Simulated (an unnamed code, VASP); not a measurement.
# Two plane-wave programs on FeNi3

```xyz
4
Lattice="-1.7670 1.7670 3.5396 1.7670 -1.7670 3.5396 1.7670 1.7670 -3.5396" Properties=species:S:1:pos:R:3 pbc="T T T"
Fe    0.0000    0.0000    0.0000
Ni    0.0000    0.0000    3.5396
Ni    0.0000    1.7670    1.7698
Ni    1.7670    0.0000    1.7698
```

Alike in both runs: task single point; functional PBE; k mesh 8 × 8 × 8; occupations gaussian, width 0.1 eV; collinear spin.

```csv
,VASP,unnamed code
version,VASP 6.6.1,unnamed code
potentials or method,"VASP PAW PBE potentials, release 64 (Fe, Ni)","scalar-relativistic, plane waves, PAW"
plane-wave cutoff (eV),520,420
valence electrons in the cell,38,70
```

VASP gave:

| Item | Value |
| --- | --- |
| gap on the k mesh at the Fermi level (eV) | none |
| pressure (GPa) | 0.9 |
| traceless stress, the component that is largest in VASP (GPa) | 0.14 |
| net moment per atom (μB) | 1.15 |
| size of the moment on the site where the two differ most (μB) | 0.61 |

Q: Estimate the unnamed code's values.

A: gap on the k mesh at the Fermi level (eV): none; pressure (GPa): 1.1; traceless stress, the component that is largest in VASP (GPa): 0.12; net moment per atom (μB): 1.16; size of the moment on the site where the two differ most (μB): 0.66.

Site moments also hang on the region over which each program counts them. A gap of «none» marks a metal or a gap that the smearing closes. The functional is the same, so the differences come from potentials, cutoffs and numerics. VASP's potentials hold 38 valence electrons a cell and the unnamed code's 70, so a difference there can come from the potentials and not from the codes.

Run times:

- unnamed code: 22 s of wall time on 1 thread of an Arm Neoverse V1, started by `dft run input.yaml --threads 1 --pin off --max-ram 2560MiB --backend cpu --events-out ev --progress --plain --runs-dir out`.

Each time is that of a single run on a host shared with other jobs, which can slow it. A run may also have computed things that aren't shown. The unnamed code was a development build.
